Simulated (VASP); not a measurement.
# In8O11 (P1) in VASP: a series of runs

Runs on In8O11. Level: PBE. Tasks: relaxation of cell and atoms, single point.

All numbers are computed with VASP 6.6.1; they aren't measurements. Logs are shortened: lines on timing, memory, paths and dates and some standing lists are left out, and cuts for length are marked.

## Step 1: The cell of the first run

The typed cell holds 19 atoms: a = 5.521 Å, b = 5.895 Å, c = 8.093 Å, α = 93.35°, β = 88.08°, γ = 89.99°.

## Step 2: Relaxation of cell and atoms, PBE (atoms taken out)

INCAR

```
PREC = Accurate
ENCUT = 600
EDIFF = 1E-7
ISMEAR = 0
SIGMA = 0.1
LREAL = F
LASPH = T
NELM = 120
ALGO = Normal
ISIF = 3
LWAVE = F
LCHARG = F
GGA = PE
IBRION = 2
NSW = 45
EDIFFG = -0.04
ISYM = 0
GGA_COMPAT = F
NELMIN = 4
```

KPOINTS

```
Automatic mesh
0
Gamma
  3 3 2
```

POSCAR

```
In8O11
1.0
   -2.8277690336     -4.7418041663     -0.0510977543
   -2.8271811627      1.6323263081      4.9088857681
   -5.6661450920      3.1152624195     -4.8666900004
In O
8 11
Direct
    0.4999883830      0.2108418863      0.1467558640
    0.0251523836      0.7186024473      0.6209689358
    0.4630654867      0.7695789071      0.3736742751
    0.0044434058      0.2904621008      0.8569786313
    0.5035901754      0.7875524528      0.8565606950
    0.9866126813      0.2630453259      0.3540155940
    0.5069352021      0.2151820045      0.6430926484
    0.9855958317      0.7128469033      0.1298524833
    0.3433782862      0.8490075370      0.1066364860
    0.8612796836      0.3566482487      0.5985890578
    0.8542836598      0.6462150363      0.8907325573
    0.3470504396      0.1607542503      0.4011283876
    0.3044178552      0.5009594910      0.7514456930
    0.7854610431      0.9863634468      0.2528899218
    0.6530353132      0.1492241941      0.9026746011
    0.1474185956      0.3582194623      0.1091404730
    0.6620125211      0.8595551534      0.6017992870
    0.7087737163      0.4997070769      0.2576125014
    0.2099967260      0.0031028148      0.7549893116
```

Potentials or basis: VASP PAW PBE potentials, release 64 (In_d, O).

Command:

```console
$ cat potpaw_PBE.64/In_d/POTCAR potpaw_PBE.64/O/POTCAR > POTCAR
$ mpirun -np 1 vasp_std > vasp.out
```

OUTCAR:

```text
PREC = Accurate
   ENCUT = 600
   EDIFF = 1E-7
   ISMEAR = 0
   LREAL = F
   LASPH = T
   NELM = 120
   ISIF = 3
   GGA = PE
   IBRION = 2
   NSW = 45
   EDIFFG = -0.04
   ISYM = 0
   NELMIN = 4

 ion  position               nearest neighbor table
   1  0.500  0.211  0.147-  15 2.13  16 2.17  18 2.22  12 2.23  14 2.28   9 2.31   6 3.22   6 3.25
                             3 3.27   5 3.32   4 3.63   3 3.68   4 3.71   8 3.97   8 4.00   7 4.02
   2  0.025  0.719  0.621-  17 2.18  19 2.21  10 2.32  13 2.33  11 2.41   3 3.11   4 3.25   5 3.32
                             6 3.36   5 3.41   3 3.77   4 3.78   7 3.96   6 3.98   8 3.99   7 4.00
   3  0.463  0.770  0.374-  17 2.22  18 2.23   9 2.35  12 2.39  14 2.41   2 3.11   1 3.27   7 3.33
                             8 3.35   8 3.45   1 3.68   2 3.77   5 3.92   6 3.94   6 3.98
   4  0.004  0.290  0.857-  15 2.14  19 2.15  16 2.23  13 2.25  11 2.25  10 2.31   8 3.23   7 3.24
                             2 3.25   7 3.31   1 3.63   1 3.71   2 3.78   5 4.02
   5  0.504  0.788  0.857-  11 2.14  13 2.16   9 2.19  19 2.26  17 2.28  15 2.30   7 3.14   2 3.32
                             1 3.32   2 3.41   8 3.56   8 3.60   7 3.70   3 3.92   4 4.02
   6  0.987  0.263  0.354-  14 2.11  10 2.12  12 2.13  16 2.25  18 2.26   1 3.22   1 3.25   8 3.30
                             2 3.36   7 3.50   8 3.62   7 3.79   3 3.94   3 3.98   2 3.98
   7  0.507  0.215  0.643-  13 2.15  10 2.15  12 2.18  19 2.26  17 2.27  15 2.33   5 3.14   4 3.24
                             4 3.31   3 3.33   6 3.50   5 3.70   6 3.79   2 3.96   2 4.00   1 4.02
   8  0.986  0.713  0.130-  11 2.10  14 2.13   9 2.14  18 2.24  16 2.27   4 3.23   6 3.30   3 3.35
                             3 3.45   5 3.56   5 3.60   6 3.62   1 3.97   2 3.99   1 4.00
   9  0.343  0.849  0.107-   8 2.14   5 2.19   1 2.31   3 2.35
  10  0.861  0.357  0.599-   6 2.12   7 2.15   4 2.31   2 2.32
  11  0.854  0.646  0.891-   8 2.10   5 2.14   4 2.25   2 2.41
  12  0.347  0.161  0.401-   6 2.13   7 2.18   1 2.23   3 2.39
  13  0.304  0.501  0.751-   7 2.15   5 2.16   4 2.25   2 2.33
  14  0.785  0.986  0.253-   6 2.11   8 2.13   1 2.28   3 2.41
  15  0.653  0.149  0.903-   1 2.13   4 2.14   5 2.30   7 2.33
  16  0.147  0.358  0.109-   1 2.17   4 2.23   6 2.25   8 2.27
  17  0.662  0.860  0.602-   2 2.18   3 2.22   7 2.27   5 2.28
  18  0.709  0.500  0.258-   1 2.22   3 2.23   8 2.24   6 2.26
  19  0.210  0.003  0.755-   4 2.15   2 2.21   7 2.26   5 2.26

IMPORTANT INFORMATION: All symmetrisations will be switched off!
NOSYMM: (Re-)initialisation of all symmetry stuff for point group C_1.

----------------------------------------------------------------------------------------

                                     Primitive cell

  volume of cell :     262.8181

  direct lattice vectors                    reciprocal lattice vectors
    -2.827769034 -4.741804166 -0.051097754    -0.088412822 -0.158183423  0.001680198
    -2.827181163  1.632326308  4.908885768    -0.088411225  0.051261104  0.135747832
    -5.666145092  3.115262420 -4.866690000    -0.088249489  0.053366399 -0.068571298

  length of vectors
     5.521195110  5.895303384  8.092881545     0.181222641  0.169916801  0.123846550

  position of ions in fractional coordinates (direct lattice)
     0.499988383  0.210841886  0.146755864
     0.025152384  0.718602447  0.620968936
     0.463065487  0.769578907  0.373674275
     0.004443406  0.290462101  0.856978631
     0.503590175  0.787552453  0.856560695
     0.986612681  0.263045326  0.354015594
[... 11 lines left out ...]
     0.708773716  0.499707077  0.257612501
     0.209996726  0.003102815  0.754989312

  ion indices of the primitive-cell ions
   primitive index   ion index
                 1           1
                 2           2
                 3           3
                 4           4
                 5           5
                 6           6
[... 11 lines left out ...]
                18          18
                19          19

----------------------------------------------------------------------------------------

 KPOINTS: Automatic mesh

Automatic generation of k-mesh.
 Grid dimensions read from file:
 generate k-points for:    3    3    2

 Generating k-lattice:

  Cartesian coordinates                     Fractional coordinates (reciprocal lattice)
[... 72 lines left out ...]
   AEXX    =    0.0000 exact exchange contribution
   IVDW    =     0    specifies the selected vdW correction
   LEPSILON=     F    determine dielectric tensor
   LRPA    =     F    only Hartree local field effects (RPA)
 conjugate gradient relaxation of ions
 non-spin polarized calculation
 Gauss-broadening in eV      SIGMA  =   0.10
  energy-cutoff  :      600.00
  volume of cell :      262.82
 maximum number of plane-waves:      8799
 NGX is ok and might be reduce to    48

--------------------------------------- Ionic step        1  -------------------------------------------

 number of electron     170.0000015 magnetization

 Free energy of the ion-electron system (eV)
  ---------------------------------------------------
  ext. energy  EPLUGINS =         0.00000000
  ---------------------------------------------------
  free energy    TOTEN  =      -102.44008080 eV

  energy without entropy =     -102.44008070  energy(sigma->0) =     -102.44008075

------------------------ aborting loop because EDIFF is reached ----------------------------------------

  FORCE on cell =-STRESS in cart. coord.  units (eV):
  Direction    XX          YY          ZZ          XY          YZ          ZX
  --------------------------------------------------------------------------------------
  -------------------------------------------------------------------------------------
  Total        0.5569986      0.1654663      0.2210810      0.0811549      0.2132952     -0.0513105
  in kB        3.3955440      1.0087067      1.3477419      0.4947318      1.3002785     -0.3127961
  external PRESSURE =       1.9173309 kB  Pullay stress =       0.0000000 kB

 VOLUME and BASIS-vectors are now :
 -----------------------------------------------------------------------------
  energy-cutoff  :      600.00
  volume of cell :      262.82
      direct lattice vectors                 reciprocal lattice vectors
    -2.827769034 -4.741804166 -0.051097754    -0.088412822 -0.158183423  0.001680198
    -2.827181163  1.632326308  4.908885768    -0.088411225  0.051261104  0.135747832
    -5.666145092  3.115262420 -4.866690000    -0.088249489  0.053366399 -0.068571298

 POSITION                                       TOTAL-FORCE (eV/Angst)
 -----------------------------------------------------------------------------------
     -2.84148     -1.56950      0.29524        -0.007604      0.001306     -0.008779
     -5.62124      2.98821      0.50419         0.031470     -0.069079      0.030827
     -5.60247      0.22453      1.93556         0.021879      0.049203     -0.015092
     -5.68952      3.12277     -2.74503         0.002099     -0.012777      0.016202
     -8.50399      1.56603     -0.32834         0.009919      0.007657      0.006402
     -5.53949     -3.14610     -0.48204        -0.023200      0.007455      0.012522
[... 11 lines left out ...]
     -4.87668     -1.74265      1.16307         0.015728      0.039299     -0.003073
     -4.88047      1.36129     -3.66980        -0.026695      0.025126      0.016006
 -----------------------------------------------------------------------------------
    total drift:                               -0.001015      0.000079      0.000580

  FREE ENERGIE OF THE ION-ELECTRON SYSTEM (eV)
  ---------------------------------------------------
  free  energy   TOTEN  =      -102.4400808020 eV

  energy  without entropy=     -102.4400806989  energy(sigma->0) =     -102.44008075

--------------------------------------- Ionic step        2  -------------------------------------------

 number of electron     170.0000017 magnetization

 Free energy of the ion-electron system (eV)
  ---------------------------------------------------
  ext. energy  EPLUGINS =         0.00000000
  ---------------------------------------------------
  free energy    TOTEN  =      -102.44111404 eV

  energy without entropy =     -102.44111397  energy(sigma->0) =     -102.44111401

 E-fermi :   6.7988     XC(G=0): -10.8759

 val. band max:        6.4510942762   @ k =   0.3333   0.3333   0.5000
 cond. band min:       7.1360771380   @ k =   0.0000   0.0000   0.5000
 fundamental gap:      0.6849828618
 Fermi energy:         6.7987859942

 k-point     1 :       0.0000    0.0000    0.0000
  band No.  band energies     occupation
      1     -12.3062      2.00000
      2     -11.9679      2.00000
      3     -11.7203      2.00000
      4     -11.5855      2.00000
      5     -11.5634      2.00000
      6     -11.5100      2.00000
[... 989 lines left out ...]
     96      12.4908      0.00000
     97      13.0347      0.00000
 [bands above 97 left out]

------------------------ aborting loop because EDIFF is reached ----------------------------------------

  FORCE on cell =-STRESS in cart. coord.  units (eV):
  Direction    XX          YY          ZZ          XY          YZ          ZX
  --------------------------------------------------------------------------------------
  -------------------------------------------------------------------------------------
  Total       -0.2642152     -0.4272432     -0.2555634      0.0119620      0.0880667     -0.0453125
  in kB       -1.6068424     -2.5983078     -1.5542260      0.0727478      0.5355836     -0.2755710
  external PRESSURE =      -1.9197921 kB  Pullay stress =       0.0000000 kB

 VOLUME and BASIS-vectors are now :
 -----------------------------------------------------------------------------
  energy-cutoff  :      600.00
  volume of cell :      263.45
      direct lattice vectors                 reciprocal lattice vectors
    -2.832738692 -4.744406716 -0.053326078    -0.088255199 -0.158099764  0.001753339
    -2.831482734  1.635088069  4.912893701    -0.088279251  0.051184335  0.135632475
    -5.672882573  3.112768010 -4.866996541    -0.088144766  0.053399265 -0.068573209

 POSITION                                       TOTAL-FORCE (eV/Angst)
 -----------------------------------------------------------------------------------
     -2.84623     -1.57052      0.29450        -0.002257     -0.013505     -0.005312
     -5.62712      2.98524      0.50831         0.002794     -0.020242      0.017697
     -5.60955      0.22689      1.93677        -0.005326      0.016980      0.002044
     -5.69646      3.12081     -2.74336         0.004723      0.019318      0.015828
     -8.51517      1.56513     -0.32626         0.003793     -0.011479      0.006539
     -5.54903     -3.14846     -0.48269         0.014398      0.000209     -0.008887
[... 11 lines left out ...]
     -4.88333     -1.74186      1.16327         0.007611      0.032654     -0.006043
     -4.88791      1.36008     -3.66971        -0.004059      0.011154      0.004202
 -----------------------------------------------------------------------------------
    total drift:                               -0.000912      0.000103      0.000696

  FREE ENERGIE OF THE ION-ELECTRON SYSTEM (eV)
  ---------------------------------------------------
  free  energy   TOTEN  =      -102.4411140442 eV

  energy  without entropy=     -102.4411139711  energy(sigma->0) =     -102.44111401

 reached required accuracy - stopping structural energy minimisation
```

Run time: 23 min. Hardware: 1 thread of Intel Xeon 6975P-C (Granite Rapids), shared host; peak memory 0.55 GiB.

Results:

| Quantity | Value |
| --- | --- |
| Free energy | -102.4411 eV |
| Relaxed volume | 13.87 Å³/atom |
| Relaxed cell | a = 5.526 Å, b = 5.901 Å, c = 8.097 Å, α = 93.31°, β = 88.00°, γ = 90.00° |
| Space group after relaxing (to 0.1 Å) | P1 (No. 1) |
| Energy gained by relaxing | 0.1 meV/atom |
| Ionic steps | 2 |
| Pressure after relaxing | -0.2 GPa |
| Largest force after relaxing | 0.034 eV/Å |
| Band gap on the k mesh | 0.69 eV (least direct gap 1.21 eV) |

Forces in eV/Å, atoms in the order of the input:
```
In  -0.002 -0.014 -0.005
In   0.003 -0.020  0.018
In  -0.005  0.017  0.002
In   0.005  0.019  0.016
In   0.004 -0.011  0.007
In   0.014  0.000 -0.009
In  -0.005  0.000 -0.016
In   0.025 -0.001  0.006
O   -0.011  0.007 -0.011
O   -0.003 -0.004  0.000
O   -0.005 -0.007 -0.008
O    0.000 -0.012  0.004
O   -0.016 -0.015 -0.006
O   -0.021 -0.011  0.004
O    0.007  0.001 -0.005
O   -0.003  0.006 -0.004
O    0.010  0.003  0.010
O    0.008  0.033 -0.006
O   -0.004  0.011  0.004
```

Step by step:
```
step  energy change (eV)  largest force (eV/Å)  pressure (GPa)  volume (Å³)
   1              0.0000                0.0819            0.19       262.82
   2             -0.0010                0.0341           -0.19       263.45
```

Final structure:
```
In O
1.0
    -2.83274   -4.74441   -0.05333
    -2.83148    1.63509    4.91289
    -5.67288    3.11277   -4.86700
In O
8 11
Direct
  0.50001 0.21082 0.14682
  0.02555 0.71850 0.62056
  0.46260 0.76951 0.37376
  0.00453 0.29053 0.85688
  0.50349 0.78757 0.85652
  0.98666 0.26324 0.35409
  0.50683 0.21512 0.64312
  0.98568 0.71279 0.13004
  0.34357 0.84910 0.10666
  0.86126 0.35665 0.59871
  0.85429 0.64611 0.89056
  0.34752 0.16069 0.40108
  0.30465 0.50089 0.75157
  0.78543 0.98629 0.25289
  0.65289 0.14910 0.90266
  0.14738 0.35816 0.10908
  0.66185 0.85970 0.60177
  0.70841 0.49972 0.25766
  0.20992 0.00338 0.75511
```

Levels at points of the mesh, in eV from the valence-band top:
| k point | band 81 | band 82 | band 83 | band 84 | band 85 | band 86 | band 87 | band 88 | band 89 | band 90 |
| --- | --- | --- | --- | --- | --- | --- | --- | --- | --- | --- |
| (0.00, 0.00, 0.00) | -1.73 | -1.70 | -1.69 | -1.57 | -1.49 | 1.42 | 2.33 | 3.26 | 3.59 | 3.94 |
| (0.00, 0.00, 0.50) | -1.76 | -1.74 | -1.66 | -1.52 | -0.53 | 0.68 | 2.50 | 3.17 | 3.74 | 4.10 |

Caveat: the cell differs from its parent crystal (atoms taken out); spin-orbit coupling is left out, which moves the levels of the heavy elements.

## Step 3: Single point, PBE (atoms taken out)

INCAR

```
  PREC = Accurate
  ENCUT = 600
  EDIFF = 1E-6
  ISMEAR = 0
  SIGMA = 0.02
  LREAL = F
  LASPH = T
  NELM = 120
  ALGO = Normal
  ISIF = 2
  LWAVE = F
  LCHARG = F
  GGA = PE
  NBANDS = 100
  GGA_COMPAT = F
  KPAR = 4
```

KPOINTS

```
regular mesh
0
Gamma
  6 6 4
```

POSCAR

```
In8O11
1.0
   -2.8305030000     -4.7303330000     -0.0551140000
   -2.8336210000      1.6347240000      4.9108880000
   -5.6720400000      3.1037720000     -4.8592950000
In O
8 11
Direct
    0.5000159182      0.2105262736      0.1467601853
    0.0266912562      0.7189086938      0.6198126424
    0.4614225094      0.7694924245      0.3743275408
    0.0044828944      0.2907326874      0.8568648980
    0.5035957833      0.7876100147      0.8564126468
    0.9865209894      0.2630142491      0.3541051438
    0.5070393295      0.2151532002      0.6430382205
    0.9851659970      0.7123412900      0.1300224413
    0.3432939908      0.8490811395      0.1068439495
    0.8615069504      0.3572262437      0.5987848326
    0.8547294558      0.6463511124      0.8906004611
    0.3475302013      0.1607771780      0.4013210747
    0.3054166094      0.5010932898      0.7516362196
    0.7857039528      0.9863556548      0.2532780460
    0.6528925232      0.1487232975      0.9024409969
    0.1473300658      0.3579374811      0.1087741441
    0.6623880088      0.8598771385      0.6013123491
    0.7071390321      0.4993186068      0.2581349819
    0.2096259215      0.0033487642      0.7550666302
```

Potentials or basis: VASP PAW PBE potentials, release 64 (In_d, O).

Command:

```console
$ cat potpaw_PBE.64/In_d/POTCAR potpaw_PBE.64/O/POTCAR > POTCAR
$ mpirun -np 4 vasp_std > vasp.out
```

Run time: 33 min. Hardware: 4 MPI ranks of Oxide Virtual Turin-like, shared host; peak memory 1.6 GiB.

Results (log left out):

* Free energy: -102.4495 eV
* Pressure: 0.3 GPa
* Largest force: 0.039 eV/Å
* Band gap on the k mesh: 0.64 eV (least direct gap 1.25 eV)

Forces in eV/Å, atoms in the order of the input:
```
In  -0.007 -0.024 -0.015
In   0.021  0.009 -0.003
In  -0.001 -0.014  0.020
In   0.003  0.014  0.028
In  -0.004 -0.010  0.007
In   0.009  0.016 -0.007
In  -0.001 -0.011 -0.019
In   0.003  0.013  0.008
O   -0.023  0.001 -0.022
O   -0.016 -0.012  0.010
O    0.019 -0.007 -0.008
O    0.008 -0.018  0.002
O    0.001  0.001  0.004
O    0.024 -0.009 -0.009
O    0.004  0.009 -0.005
O   -0.023  0.032 -0.001
O   -0.007  0.011 -0.004
O   -0.007  0.005  0.021
O   -0.003 -0.005 -0.008
```

Stress tensor (GPa, compression positive):
```
 0.25  0.05  0.00
 0.05  0.40 -0.02
 0.00 -0.02  0.18
```

Levels at points of the mesh, in eV from the valence-band top:
| k point | band 81 | band 82 | band 83 | band 84 | band 85 | band 86 | band 87 | band 88 | band 89 | band 90 |
| --- | --- | --- | --- | --- | --- | --- | --- | --- | --- | --- |
| (0.00, 0.00, 0.00) | -1.79 | -1.76 | -1.75 | -1.63 | -1.55 | 1.35 | 2.29 | 3.22 | 3.56 | 3.90 |
| (0.50, 0.00, 0.00) | -1.79 | -1.75 | -1.67 | -1.53 | -0.33 | 1.48 | 2.69 | 3.02 | 3.32 | 3.84 |
| (0.00, 0.50, 0.00) | -1.86 | -1.74 | -1.64 | -1.63 | -0.21 | 1.51 | 2.51 | 3.09 | 3.52 | 3.79 |
| (0.50, 0.50, 0.00) | -1.87 | -1.72 | -1.64 | -1.55 | -0.06 | 2.18 | 2.81 | 3.20 | 3.36 | 4.15 |
| (0.00, 0.00, 0.50) | -1.83 | -1.81 | -1.72 | -1.58 | -0.61 | 0.64 | 2.46 | 3.14 | 3.70 | 4.06 |
| (0.50, 0.00, 0.50) | -1.93 | -1.75 | -1.68 | -1.55 | -0.14 | 1.82 | 2.27 | 3.07 | 3.38 | 3.63 |
| (0.00, 0.50, 0.50) | -1.84 | -1.67 | -1.64 | -1.61 | -0.18 | 1.91 | 2.11 | 2.79 | 3.14 | 3.92 |
| (0.50, 0.50, 0.50) | -1.85 | -1.82 | -1.68 | -1.66 | 0.00 | 2.24 | 2.94 | 3.03 | 3.71 | 3.75 |

Caveat: the cell differs from its parent crystal (atoms taken out); spin-orbit coupling is left out, which moves the levels of the heavy elements. A k mesh can miss the band edges.
